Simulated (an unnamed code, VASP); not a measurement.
## BaS: VASP beside the unnamed code

Contents of INCAR:

```
SYSTEM = BaS
ALGO     = Normal         ! electronic algorithm
EDIFF    = 1E-8           ! SCF threshold, eV
ENCUT    = 520            ! plane-wave cutoff, eV
GGA      = PE             ! functional
ISIF     = 2              ! what is computed and relaxed
ISMEAR   = -1             ! smearing method
LASPH    = .True.         ! aspherical terms in the spheres
LCHARG   = .False.        ! write CHGCAR
LEFG     = .True.       
LREAL    = .False.        ! projectors in reciprocal space
LWAVE    = .False.        ! write WAVECAR
NBANDS   = 15             ! bands
NELM     = 80             ! most SCF steps
PREC     = Accurate       ! precision mode
SIGMA    = 0.02           ! smearing width, eV
```

The input KPOINTS:

```
k-points
0
Gamma
  8 8 8
  0 0 0
```

POSCAR

```
BaS
1.0
    0.0000000000      3.1723147904      3.1723147904
    3.1723147904      0.0000000000      3.1723147904
    3.1723147904      3.1723147904      0.0000000000
Ba S
1 1
Direct
    0.0000000000      0.0000000000      0.0000000000
    0.5000000000      0.5000000000      0.5000000000
```

Input for the unnamed code:

```yaml
crystal:
  lattice:
    - [0.0, 3.1723147904, 3.1723147904]
    - [3.1723147904, 0.0, 3.1723147904]
    - [3.1723147904, 3.1723147904, 0.0]
  atoms:
    - { symbol: Ba, position: [0.0, 0.0, 0.0] }
    - { symbol: S, position: [0.5, 0.5, 0.5] }
kpoints:
  mp_grid: { grid: [8, 8, 8] }
scf:
  occupations: { method: fermi_dirac, width: 0.02 }
hamiltonian:
  xc: pbe
  pseudopotentials: { kind: all_electron, datasets: crystal }
output:
  forces: true
  stress: true
  eigenvalues: true
  efg: { contact_densities: true }
```

Change from the starting cell: volume scaled by 0.98, crystal datasets.

Alike in both runs: task electric field gradients; functional PBE; k mesh 8 × 8 × 8; occupations fermi-dirac, width 0.02 eV; no spin polarisation.

|  | VASP | unnamed code |
| --- | --- | --- |
| version | VASP 6.6.1 | unnamed code |
| potentials or method | VASP PAW PBE potentials, release 64 (Ba_sv, S), cutoff 520 eV | all-electron PAW with datasets made for the crystal, scalar-relativistic |

|  | VASP | unnamed code | unnamed code less VASP |
| --- | --- | --- | --- |
| gap on the k mesh at the Fermi level (eV) | 2.07 | 2.18 | +0.104 |
| pressure (GPa) | 2.4 | 1.8 | -0.64 |

The unnamed code ran all-electron here, and VASP with PAW potentials.

Neither program's run includes spin-orbit coupling.

Time and hardware:

|  | VASP | unnamed code |
| --- | --- | --- |
| wall time | not given | 4.6 s |
| run on | 1 core | 1 thread |
| processor | Intel Xeon Platinum 8259CL (Skylake/Cascade Lake) | Intel Xeon Platinum 8488C (Sapphire Rapids) |
| launch command | `mpirun -np 1 vasp_std > vasp.out` | `dft run input.yaml --threads 1 --pin off --max-ram 3072MiB --backend cpu --events-out ev --progress --plain --runs-dir out` |

Each time is that of a single run on a shared host, so it is rough. A run may also have computed things that aren't shown. The unnamed code was a development build. These times show the scale of the cost.
